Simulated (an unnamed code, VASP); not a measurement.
## One calculation of CdH2, two programs

```xyz
3
Lattice="3.1634 0.0000 0.0000 0.0000 3.1634 0.0000 0.0000 0.0000 3.7080" Properties=species:S:1:pos:R:3 pbc="T T T"
Cd    0.0000    0.0000    1.8540
H     1.5817    1.5817    1.8540
H     0.0000    0.0000    0.0000
```

Alike in both runs: functional PBE; k mesh 14 × 14 × 12; occupations gaussian, width 0.1 eV; no spin polarisation.

The unnamed code relaxed the structure, and its values are those at the end. VASP's run is a single point on that final structure, the one shown.

|  | VASP | unnamed code |
| --- | --- | --- |
| version | VASP 6.6.1 | unnamed code |
| potentials or method | VASP PAW PBE potentials, release 64 (Cd_sv_GW, H_h) | scalar-relativistic, plane waves, PAW |
| plane-wave cutoff (eV) | 1230 | 420 |
| valence electrons in the cell | 22 | 22 |

```csv
,VASP,unnamed code,unnamed code less VASP
gap on the k mesh at the Fermi level (eV),none,none,-
pressure (GPa),0.0,0.0,-0.04
```

A gap of «none» marks a metal or a gap that the smearing closes.

How long it took:

- unnamed code: 18 s of wall time on 1 thread of an Arm Neoverse V2, started by `dft run input.yaml --threads 1 --pin off --max-ram 2048MiB --backend cpu --events-out ev --progress --plain --runs-dir out`.

Each time is that of a single run on a host shared with other jobs, which can slow it. The unnamed code's time covers its whole relaxation, of 3 steps. The unnamed code was a development build.
